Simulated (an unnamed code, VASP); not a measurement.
## One calculation of CuB3, two programs

The input INCAR:

```
PREC     = Accurate       # precision mode
ENCUT    = 600            # plane-wave cutoff, eV
EDIFF    = 1E-6           # SCF threshold, eV
ISMEAR   = 0              # smearing method
SIGMA    = 0.1            # smearing width, eV
LREAL    = False          # projectors in reciprocal space
LASPH    = True           # aspherical terms in the spheres
NELM     = 120            # most SCF steps
ALGO     = Normal         # electronic algorithm
ISIF     = 2              # what is computed and relaxed
LWAVE    = False          # write WAVECAR
LCHARG   = False          # write CHGCAR
GGA      = PE             # functional
NBANDS   = 30             # bands
GGA_COMPAT= False
```

The input KPOINTS:

```
regular mesh
0
Gamma
  4 4 4
```

POSCAR

```
CuB3
1.0
    4.0564443751      0.0000000000      0.0000000000
    0.0000000000      4.0564443751      0.0000000000
    0.0000000000      0.0000000000      4.0564443751
Cu B
2 6
Direct
    0.0000000000      0.0000000000      0.0000000000
    0.5000000000      0.5000000000      0.5000000000
    0.0000000000      0.5000000000      0.2500000000
    0.0000000000      0.5000000000      0.7500000000
    0.2500000000      0.0000000000      0.5000000000
    0.7500000000      0.0000000000      0.5000000000
    0.5000000000      0.7500000000      0.0000000000
    0.5000000000      0.2500000000      0.0000000000
```

Input for the unnamed code:

```yaml
crystal:
  lattice:
    - [4.0564443751, 0.0, 0.0]
    - [0.0, 4.0564443751, 0.0]
    - [0.0, 0.0, 4.0564443751]
  atoms:
    - { symbol: Cu, position: [0.0, 0.0, 0.0] }
    - { symbol: Cu, position: [0.5, 0.5, 0.5] }
    - { symbol: B, position: [0.0, 0.5, 0.25] }
    - { symbol: B, position: [0.0, 0.5, 0.75] }
    - { symbol: B, position: [0.25, 0.0, 0.5] }
    - { symbol: B, position: [0.75, 0.0, 0.5] }
    - { symbol: B, position: [0.5, 0.75, 0.0] }
    - { symbol: B, position: [0.5, 0.25, 0.0] }
basis:
  ecutwfc: 420
kpoints:
  mp_grid: { grid: [4, 4, 4] }
hamiltonian:
  xc: pbe
scf:
  occupations: { method: gaussian, width: 0.1 }
  lower_state_search: "off"
output:
  forces: true
  stress: true
  eigenvalues: true
```

Alike in both runs: task single point; functional PBE; k mesh 4 × 4 × 4; occupations gaussian, width 0.1 eV; no spin polarisation.

|  | VASP | unnamed code |
| --- | --- | --- |
| version | VASP 6.6.1 | unnamed code |
| potentials or method | VASP PAW PBE potentials, release 64 (Cu, B) | scalar-relativistic, plane waves, PAW |
| plane-wave cutoff (eV) | 600 | 420 |
| valence electrons in the cell | 40 | 56 |

|  | VASP | unnamed code | unnamed code less VASP |
| --- | --- | --- | --- |
| gap on the k mesh at the Fermi level (eV) | none | none | - |
| pressure (GPa) | -12.2 | -12.4 | -0.17 |

A gap of «none» marks a metal or a gap that the smearing closes. VASP's potentials hold 40 valence electrons a cell and the unnamed code's 56, so a difference there can come from the potentials and not from the codes.

The k mesh is coarse, so the values compare programs but aren't converged.

How long it took:

- unnamed code: 0.9 s of wall time on 1 thread of an Intel Xeon 6975P-C (Granite Rapids), started by `dft run input.yaml --threads 1 --pin off --max-ram 2560MiB --backend cpu --events-out ev --progress --plain --runs-dir out`.

Each time is that of a single run on a host shared with other jobs, which can slow it. A run may also have computed things that aren't shown. The unnamed code was a development build. These times show the scale of the cost.
